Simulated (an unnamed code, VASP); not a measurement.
# Ta2F in VASP and in the unnamed code

INCAR

```
PREC = Accurate
ENCUT = 600
EDIFF = 1E-6
ISMEAR = 0
SIGMA = 0.1
LREAL = F
LASPH = T
NELM = 100
ALGO = Normal
ISIF = 3
LWAVE = F
LCHARG = F
GGA = PE
IBRION = 2
NSW = 100
EDIFFG = -0.01
```

File KPOINTS:

```
regular mesh
0
Gamma
  16 16 8
```

POSCAR

```
Ta2F
1.0
    2.7567820518      0.0000000000      0.0000000000
    0.0000000000      2.7567820518      0.0000000000
    0.0000000000      0.0000000000      6.9776855220
Ta F
2 1
Direct
    0.0000000000      0.0000000000      0.2996393516
    0.0000000000      0.0000000000      0.7003606484
    0.0000000000      0.0000000000      0.0000000000
```

Input for the unnamed code:

```yaml
crystal:
  lattice:
    - [2.7567820518, 0.0, 0.0]
    - [0.0, 2.7567820518, 0.0]
    - [0.0, 0.0, 6.977685522]
  atoms:
    - { symbol: Ta, position: [0.0, 0.0, 0.2996393516] }
    - { symbol: Ta, position: [0.0, 0.0, 0.7003606484] }
    - { symbol: F, position: [0.0, 0.0, 0.0] }
basis:
  ecutwfc: 420
kpoints:
  mp_grid: { grid: [16, 16, 8] }
hamiltonian:
  xc: pbe
scf:
  occupations: { method: gaussian, width: 0.1 }
output:
  forces: true
  stress: true
  eigenvalues: true
relax:
  adjacent_minimum: "off"
  f_tol: 0.01
  max_steps: 80
  cell: { stress_tol: 0.05 }
```

Alike in both runs: task relaxation of cell and atoms; functional PBE; k mesh 16 × 16 × 8; occupations gaussian, width 0.1 eV; no spin polarisation.

|  | VASP | unnamed code |
| --- | --- | --- |
| version | VASP 6.6.1 | unnamed code |
| potentials or method | VASP PAW PBE potentials, release 64 (Ta_pv, F) | scalar-relativistic, plane waves, PAW |
| plane-wave cutoff (eV) | 600 | 420 |
| valence electrons in the cell | 29 | 33 |

The unnamed code gave:

| Quantity | Value |
| --- | --- |
| gap on the k mesh at the Fermi level, each at its own relaxed structure (eV) | none |
| relaxed volume (Å³/atom) | 17.72 |
| relaxed length of the cell vector where the two differ most in proportion (Å) | 2.761 |

Task: Estimate VASP's values.

Result: gap on the k mesh at the Fermi level, each at its own relaxed structure (eV): none; relaxed volume (Å³/atom): 17.72; relaxed length of the cell vector where the two differ most in proportion (Å): 2.760.

A gap of «none» marks a metal or a gap that the smearing closes. VASP's potentials hold 29 valence electrons a cell and the unnamed code's 33, so a difference there can come from the potentials and not from the codes.

Spin-orbit coupling is off throughout.

Run times:

- unnamed code: 37 s of wall time on 1 thread of an Intel Xeon Platinum 8488C (Sapphire Rapids), started by `dft run input.yaml --threads 1 --pin off --max-ram 2560MiB --backend cpu --events-out ev --progress --plain --runs-dir out`.

Each run was timed once on a shared host, so it is rough. The unnamed code's time covers its whole relaxation, of 4 steps. The unnamed code was a development build. These times show the scale of the cost.
